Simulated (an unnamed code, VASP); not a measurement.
**Cu3N in VASP and in the unnamed code**

The input INCAR:

```
PREC = Accurate
ENCUT = 600
EDIFF = 1E-6
ISMEAR = -1
SIGMA = 0.05
LREAL = False
LASPH = True
NELM = 120
ALGO = Normal
ISIF = 2
LWAVE = False
LCHARG = False
GGA = PS
NBANDS = 27
GGA_COMPAT = False
```

KPOINTS

```
Automatic mesh
0
Gamma
  7 7 7
```

File POSCAR:

```
Cu3N
1.0
    3.8570978503      0.0000000000      0.0000000000
    0.0000000000      3.8570978503      0.0000000000
    0.0000000000      0.0000000000      3.8570978503
Cu N
3 1
Direct
    0.0000000000      0.0000000000      0.5000000000
    0.0000000000      0.5000000000      0.0000000000
    0.5000000000      0.0000000000      0.0000000000
    0.0000000000      0.0000000000      0.0000000000
```

File input.yaml:

```yaml
crystal:
  lattice:
    - [3.8570978503, 0.0, 0.0]
    - [0.0, 3.8570978503, 0.0]
    - [0.0, 0.0, 3.8570978503]
  atoms:
    - { symbol: Cu, position: [0.0, 0.0, 0.5] }
    - { symbol: Cu, position: [0.0, 0.5, 0.0] }
    - { symbol: Cu, position: [0.5, 0.0, 0.0] }
    - { symbol: "N", position: [0.0, 0.0, 0.0] }
kpoints:
  mp_grid: { grid: [7, 7, 7] }
scf:
  occupations: { method: fermi_dirac, width: 0.05 }
hamiltonian:
  xc: pbesol
  pseudopotentials: { kind: all_electron, lapw: { basis_error: 0.001 } }
output:
  forces: true
  stress: true
  eigenvalues: true
```

Change from the starting cell: volume scaled by 1.04.

Alike in both runs: task single point; functional PBEsol; k mesh 7 × 7 × 7; occupations fermi-dirac, width 0.05 eV; no spin polarisation.

|  | VASP | unnamed code |
| --- | --- | --- |
| version | VASP 6.6.1 | unnamed code |
| potentials or method | VASP PAW PBE potentials, release 64 (Cu, N), cutoff 600 eV | all-electron LAPW, scalar-relativistic |

```tsv
	VASP	unnamed code	unnamed code less VASP
gap on the k mesh at the Fermi level (eV)	1.01	0.99	-0.021
least direct gap on the mesh (eV)	1.40	1.38	-0.028
pressure (GPa)	-7.6	-8.3	-0.70
```

VASP's potentials were made for PBE, not for PBEsol. The unnamed code ran all-electron here, and VASP with PAW potentials.

How long it took:

- unnamed code: 12 s of wall time on 2 threads of an AMD EPYC 7R13 (Zen 3), started by `dft run input.yaml --threads 2 --pin off --max-ram 8192MiB --backend cpu --events-out ev --progress --plain --runs-dir out`.

Each time is that of a single run on a host shared with other jobs, which can slow it. A time includes anything else that the run computed. The unnamed code was a development build. These times show the scale of the cost.
